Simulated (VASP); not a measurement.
# AgCl (Fm-3m) in VASP: single point with HSE06

Aim: the single point of AgCl with HSE06.

Program: VASP 6.6.1. These are calculated values, not measurements. Logs are shortened: lines on timing, memory, paths and dates and some standing lists are left out, and cuts for length are marked.

**1. The cell of the first run**

Symmetry: Fm-3m, No. 225, cubic system. The conventional cell has a = 5.611 Å, b = 5.611 Å, c = 5.611 Å, α = 90.00°, β = 90.00°, γ = 90.00°. Ag (site symmetry m-3m) has 6 Cl at 2.81 Å within 3.7 Å. Within 3.7 Å of Cl (site symmetry m-3m) lie 6 Ag at 2.81 Å.

**2. Single point, HSE06 (strain +1.2%)**

File POSCAR:

```
AgCl
1.0
    0.0000000000      2.8056186827      2.8056186827
    2.8056186827      0.0000000000      2.8056186827
    2.8056186827      2.8056186827      0.0000000000
Ag Cl
1 1
Direct
    0.0000000000      0.0000000000      0.0000000000
    0.5000000000      0.5000000000      0.5000000000
```

File INCAR.step1:

```
ALGO     = Normal         # electronic algorithm
EDIFF    = 1E-5           # SCF threshold, eV
ENCUT    = 520            # plane-wave cutoff, eV
GGA      = PE             # functional
ISIF     = 2              # what is computed and relaxed
ISMEAR   = 0              # smearing method
LASPH    = T              # aspherical terms in the spheres
LREAL    = F              # projectors in reciprocal space
LWAVE    = T              # write WAVECAR
NBANDS   = 16             # bands
NELM     = 60             # most SCF steps
PREC     = Accurate       # precision mode
SIGMA    = 0.01           # smearing width, eV
```

File INCAR.step2:

```
ALGO     = Normal         # electronic algorithm
EDIFF    = 1E-7           # SCF threshold, eV
ENCUT    = 520            # plane-wave cutoff, eV
GGA      = PE             # functional
HFSCREEN = 0.2079         # screening, 1/A
ISIF     = 2              # what is computed and relaxed
ISMEAR   = 0              # smearing method
ISTART   = 1            
LASPH    = T              # aspherical terms in the spheres
LCHARG   = T              # write CHGCAR
LELF     = T              # ELF
LHFCALC  = T              # exact exchange
LREAL    = F              # projectors in reciprocal space
LVHAR    = T            
LWAVE    = F              # write WAVECAR
NBANDS   = 16             # bands
NELM     = 60             # most SCF steps
PREC     = Accurate       # precision mode
PRECFOCK = Normal       
SIGMA    = 0.01           # smearing width, eV
```

File KPOINTS:

```
k-points
0
Gamma
  6 6 6
```

Potentials or basis: VASP PAW PBE potentials, release 64 (Ag, Cl).

Launch:

```bash
> cat potpaw_PBE.64/Ag/POTCAR potpaw_PBE.64/Cl/POTCAR > POTCAR
> cp INCAR.step1 INCAR
> mpirun -np 1 vasp_std > vasp.out
> cp INCAR.step2 INCAR
> mpirun -np 1 vasp_std > vasp.out
```

OUTCAR:

```text
EDIFF = 1E-7
   ENCUT = 520
   GGA = PE
   HFSCREEN = 0.2079
   ISIF = 2
   ISMEAR = 0
   ISTART = 1
   LASPH = T
   LHFCALC = T
   LREAL = F
   NELM = 60
   PREC = Accurate
   PRECFOCK = Normal

 ion  position               nearest neighbor table
   1  0.000  0.000  0.000-   2 2.81   2 2.81   2 2.81   2 2.81   2 2.81   2 2.81
   2  0.500  0.500  0.500-   1 2.81   1 2.81   1 2.81   1 2.81   1 2.81   1 2.81

  LATTYP: Found a face centered cubic cell.
 ALAT       =     5.6112373654

  Lattice vectors:

 A1 = (   0.0000000000,   2.8056186827,   2.8056186827)
 A2 = (   2.8056186827,   0.0000000000,   2.8056186827)
 A3 = (   2.8056186827,   2.8056186827,   0.0000000000)

Analysis of symmetry for initial positions (statically):
=====================================================================
 Subroutine PRICEL returns:
 Original cell was already a primitive cell.

 Routine SETGRP: Setting up the symmetry group for a
 face centered cubic supercell.

 Subroutine GETGRP returns: Found 48 space group operations
 (whereof 48 operations were pure point group operations)
 out of a pool of 48 trial point group operations.

The static configuration has the point symmetry O_h .

Analysis of symmetry for dynamics (positions and initial velocities):
=====================================================================
 Subroutine PRICEL returns:
 Original cell was already a primitive cell.

 Routine SETGRP: Setting up the symmetry group for a
 face centered cubic supercell.

 Subroutine GETGRP returns: Found 48 space group operations
 (whereof 48 operations were pure point group operations)
 out of a pool of 48 trial point group operations.

The dynamic configuration has the point symmetry O_h .

 Subroutine INISYM returns: Found 48 space group operations
 (whereof 48 operations are pure point group operations),
 and found     1 'primitive' translations

----------------------------------------------------------------------------------------

                                     Primitive cell

  volume of cell :      44.1688

  direct lattice vectors                    reciprocal lattice vectors
     0.000000000  2.805618683  2.805618683    -0.178213812  0.178213812  0.178213812
     2.805618683  0.000000000  2.805618683     0.178213812 -0.178213812  0.178213812
     2.805618683  2.805618683  0.000000000     0.178213812  0.178213812 -0.178213812

  length of vectors
     3.967743992  3.967743992  3.967743992     0.308675377  0.308675377  0.308675377

  position of ions in fractional coordinates (direct lattice)
     0.000000000  0.000000000  0.000000000
     0.500000000  0.500000000  0.500000000

  ion indices of the primitive-cell ions
   primitive index   ion index
                 1           1
                 2           2

----------------------------------------------------------------------------------------

 KPOINTS: k-points

Automatic generation of k-mesh.
 Grid dimensions read from file:
 generate k-points for:    6    6    6

 Generating k-lattice:

  Cartesian coordinates                     Fractional coordinates (reciprocal lattice)
    -0.029702302  0.029702302  0.029702302     0.166666667  0.000000000  0.000000000
     0.029702302 -0.029702302  0.029702302     0.000000000  0.166666667  0.000000000
     0.029702302  0.029702302 -0.029702302     0.000000000  0.000000000  0.166666667

  Length of vectors
     0.051445896  0.051445896  0.051445896

  Shift w.r.t. Gamma in fractional coordinates (k-lattice)
     0.000000000  0.000000000  0.000000000

 Subroutine IBZKPT returns following result:
 ===========================================

 Found     16 irreducible k-points:

 Following reciprocal coordinates:
            Coordinates               Weight
  0.000000  0.000000  0.000000      1.000000
  0.166667  0.000000  0.000000      8.000000
  0.333333  0.000000  0.000000      8.000000
  0.500000  0.000000  0.000000      4.000000
  0.166667  0.166667  0.000000      6.000000
  0.333333  0.166667  0.000000     24.000000
[... 8 lines left out ...]
 -0.333333  0.333333  0.166667     24.000000
 -0.333333  0.500000  0.166667     12.000000
   k-points           NKPTS =     16   k-points in BZ     NKDIM =    216   number of bands    NBANDS=     16
   number of dos      NEDOS =    301   number of ions     NIONS =      2
   total plane-waves  NPLWV =  27000
   dimension x,y,z NGX =    30 NGY =   30 NGZ =   30
   dimension x,y,z NGXF=    60 NGYF=   60 NGZF=   60
   ions per type =               1   1
   NGX,Y,Z   is equivalent  to a cutoff of  12.57, 12.57, 12.57 a.u.
   NGXF,Y,Z  is equivalent  to a cutoff of  25.14, 25.14, 25.14 a.u.
 SYSTEM =  unknown system
   PREC   = accura    normal or accurate (medium, high low for compatibility)
   ISTART =      1    job   : 0-new  1-cont  2-samecut
   ICHARG =      0    charge: 1-file 2-atom 10-const
   ISPIN  =      1    spin polarized calculation?
   LNONCOLLINEAR =      F non collinear calculations
   LSORBIT =      F    spin-orbit coupling
   LASPH  =      T    aspherical Exc in radial PAW
   ENCUT  =  520.0 eV  38.22 Ry    6.18 a.u.   7.38  7.38  7.38*2*pi/ulx,y,z
   NELM   =     60;   NELMIN=  2; NELMDL=  0     # of ELM steps
   EDIFF  = 0.1E-06   stopping-criterion for ELM
   LREAL  =      F    real-space projection
   EDIFFG = 0.1E-05   stopping-criterion for IOM
   NSW    =      0    number of steps for IOM
   IBRION =     -1    ionic relax: 0-MD 1-quasi-New 2-CG
   NFREE  =      0    steps in history (QN), initial steepest desc. (CG)
   ISIF   =      2    stress and relaxation
   ISYM   =      3    0-nonsym 1-usesym 2-fastsym
   POTIM  = 0.5000    time-step for ionic-motion
   TEBEG  =    0.0;   TEEND  =   0.0 temperature during run
   PSTRESS=    0.0 pullay stress
   NELECT =      18.0000    total number of electrons
   NUPDOWN=      -1.0000    fix difference up-down
   EMIN   =  10.00;   EMAX   =-10.00  energy-range for DOS
   EFERMI =   0.00;   METHOD = LEGACY
   ISMEAR =     0;   SIGMA  =   0.01  broadening in eV -4-tet -1-fermi 0-gaus
   EFERMI_NEDOS =   21; number of points for ismear=-14 and -15
   IALGO  =     38    algorithm
   IMIX   =      1    mixing-type and parameters
     AMIX     =   0.40;   BMIX     =  1.00
     AMIX_MAG =   1.60;   BMIX_MAG =  1.00
  volume/ion in A,a.u.               =      22.08       149.03
  Fermi-wavevector in a.u.,A,eV,Ry     =   1.213744  2.293643 20.043749  1.473174
  Thomas-Fermi vector in A             =   2.349186
   LORBIT       =      0    0 simple, 1 ext, 2 COOP (PROOUT), +10 PAW based schemes
   GGA     = PE    functional components
   LHFCALC =     T    Hartree Fock is set to
   PRECFOCK=normal    Normal, Fast or Accurate (Low or Medium for compatibility)
   ENCUT4O =  -1.0   cutoff for four orbital integrals eV
   NKREDX  =     1    reduce k-point grid by
   NKREDY  =     1    reduce k-point grid by
   NKREDZ  =     1    reduce k-point grid by
   AEXX    =    0.2500 exact exchange contribution
   HFSCREEN=    0.2079 screening length (either q_TF or 0.3 A-1)
   HFSCREENC=   0.2079 screening length for correlation (either q_TF or 0.3 A-1)
   ENCUTFOCK=  -1.0 apply spherical cutoff to Coloumb kernel
   IVDW    =     0    specifies the selected vdW correction
   LEPSILON=     F    determine dielectric tensor
   LRPA    =     F    only Hartree local field effects (RPA)
 non-spin polarized calculation
 Gauss-broadening in eV      SIGMA  =   0.01
  energy-cutoff  :      520.00
  volume of cell :       44.17
 maximum number of plane-waves:      1243
 NGX is ok and might be reduce to    30

 number of electron      17.9999995 magnetization

 Free energy of the ion-electron system (eV)
  ---------------------------------------------------
  ext. energy  EPLUGINS =         0.00000000
  ---------------------------------------------------
  free energy    TOTEN  =        -6.64285362 eV

  energy without entropy =       -6.64285362  energy(sigma->0) =       -6.64285362

 E-fermi :   2.4640     XC(G=0):  -8.0644

 val. band max:        2.3527730922   @ k =   0.5000   0.0000   0.0000
 cond. band min:       4.7595487314   @ k =   0.0000   0.0000   0.0000
 fundamental gap:      2.4067756392
 Fermi energy:         2.4639647470

 k-point     1 :       0.0000    0.0000    0.0000
  band No.  band energies     occupation
      1     -13.6792      2.00000
      2      -0.3567      2.00000
      3      -0.3567      2.00000
      4      -0.3567      2.00000
      5      -0.3541      2.00000
      6      -0.3541      2.00000
[... 8 lines left out ...]
     15      17.4664      0.00000
     16      17.4664      0.00000

 k-point     2 :       0.1667    0.0000    0.0000
  band No.  band energies     occupation
      1     -13.5782      2.00000
      2      -1.0555      2.00000
      3      -1.0555      2.00000
      4      -1.0329      2.00000
      5      -0.2764      2.00000
      6      -0.2764      2.00000
[... 8 lines left out ...]
     15      16.0228      0.00000
     16      16.6712      0.00000

 k-point     3 :       0.3333    0.0000    0.0000
  band No.  band energies     occupation
      1     -13.3642      2.00000
      2      -2.2284      2.00000
      3      -1.6897      2.00000
      4      -1.6897      2.00000
      5      -0.1110      2.00000
      6      -0.1110      2.00000
[... 8 lines left out ...]
     15      16.9322      0.00000
     16      16.9322      0.00000

 k-point     4 :       0.5000    0.0000    0.0000
  band No.  band energies     occupation
      1     -13.2505      2.00000
      2      -2.7312      2.00000
      3      -1.9157      2.00000
      4      -1.9157      2.00000
      5      -0.0256      2.00000
      6      -0.0256      2.00000
[... 8 lines left out ...]
     15      17.9280      0.00000
     16      17.9280      0.00000
[... 172 lines left out ...]
 k-point    14 :       0.5000    0.3333    0.1667
  band No.  band energies     occupation
      1     -13.2722      2.00000
      2      -2.1997      2.00000
      3      -1.6632      2.00000
      4      -1.2231      2.00000
      5      -0.1531      2.00000
      6      -0.0283      2.00000
[... 8 lines left out ...]
     15      18.6628      0.00000
     16      20.1429      0.00000

 k-point    15 :      -0.3333    0.3333    0.1667
  band No.  band energies     occupation
      1     -13.2129      2.00000
      2      -2.0832      2.00000
      3      -1.6666      2.00000
      4      -1.6452      2.00000
      5      -0.0882      2.00000
      6      -0.0035      2.00000
[... 8 lines left out ...]
     15      17.6493      0.00000
     16      19.3855      0.00000

 k-point    16 :      -0.3333    0.5000    0.1667
  band No.  band energies     occupation
      1     -13.2085      2.00000
      2      -1.6588      2.00000
      3      -1.6478      2.00000
      4      -1.2589      2.00000
      5       0.0499      2.00000
      6       0.0536      2.00000
[... 8 lines left out ...]
     15      18.4359      0.00000
     16      19.3798      0.00000

------------------------ aborting loop because EDIFF is reached ----------------------------------------

  FORCE on cell =-STRESS in cart. coord.  units (eV):
  Direction    XX          YY          ZZ          XY          YZ          ZX
  --------------------------------------------------------------------------------------
  -------------------------------------------------------------------------------------
  Total       -0.0865801     -0.0865801     -0.0865801     -0.0000000      0.0000000      0.0000000
  in kB       -3.1405997     -3.1405997     -3.1405997     -0.0000000      0.0000000      0.0000000
  external PRESSURE =      -3.1405997 kB  Pullay stress =       0.0000000 kB

 VOLUME and BASIS-vectors are now :
 -----------------------------------------------------------------------------
  energy-cutoff  :      520.00
  volume of cell :       44.17
      direct lattice vectors                 reciprocal lattice vectors
     0.000000000  2.805618683  2.805618683    -0.178213812  0.178213812  0.178213812
     2.805618683  0.000000000  2.805618683     0.178213812 -0.178213812  0.178213812
     2.805618683  2.805618683  0.000000000     0.178213812  0.178213812 -0.178213812

 POSITION                                       TOTAL-FORCE (eV/Angst)
 -----------------------------------------------------------------------------------
      0.00000      0.00000      0.00000         0.000000     -0.000000     -0.000000
      2.80562      2.80562      2.80562        -0.000000      0.000000      0.000000
 -----------------------------------------------------------------------------------
    total drift:                               -0.000001     -0.000003     -0.000003

  FREE ENERGIE OF THE ION-ELECTRON SYSTEM (eV)
  ---------------------------------------------------
  free  energy   TOTEN  =        -6.6428536245 eV

  energy  without entropy=       -6.6428536245  energy(sigma->0) =       -6.64285362
```

It took 63 min on 1 thread of Intel Xeon 8259CL, shared host; peak memory 0.29 GiB.

What came out:

```yaml
Free_energy: -6.6429 eV
Pressure: -0.3 GPa
Band_gap_on_the_k_mesh: 2.41 eV (least direct gap 4.49 eV)
```

Levels at points of the mesh, in eV from the valence-band top:
| k point | band 6 | band 7 | band 8 | band 9 | band 10 | band 11 | band 12 | band 13 |
| --- | --- | --- | --- | --- | --- | --- | --- | --- |
| (0.00, 0.00, 0.00) | -2.71 | -2.08 | -2.08 | -2.08 | 2.41 | 12.45 | 12.45 | 12.45 |
| (0.50, 0.00, 0.00) | -2.38 | -1.96 | 0.00 | 0.00 | 5.73 | 8.26 | 9.34 | 9.34 |
| (0.50, 0.50, 0.00) | -2.54 | -2.27 | -2.27 | -2.22 | 4.07 | 9.45 | 10.21 | 13.23 |

Caveat: the cell differs from its parent crystal (strain +1.2%); the PAW data sets were made with another functional, which shifts forces and pressure a little. A k mesh can miss the band edges.
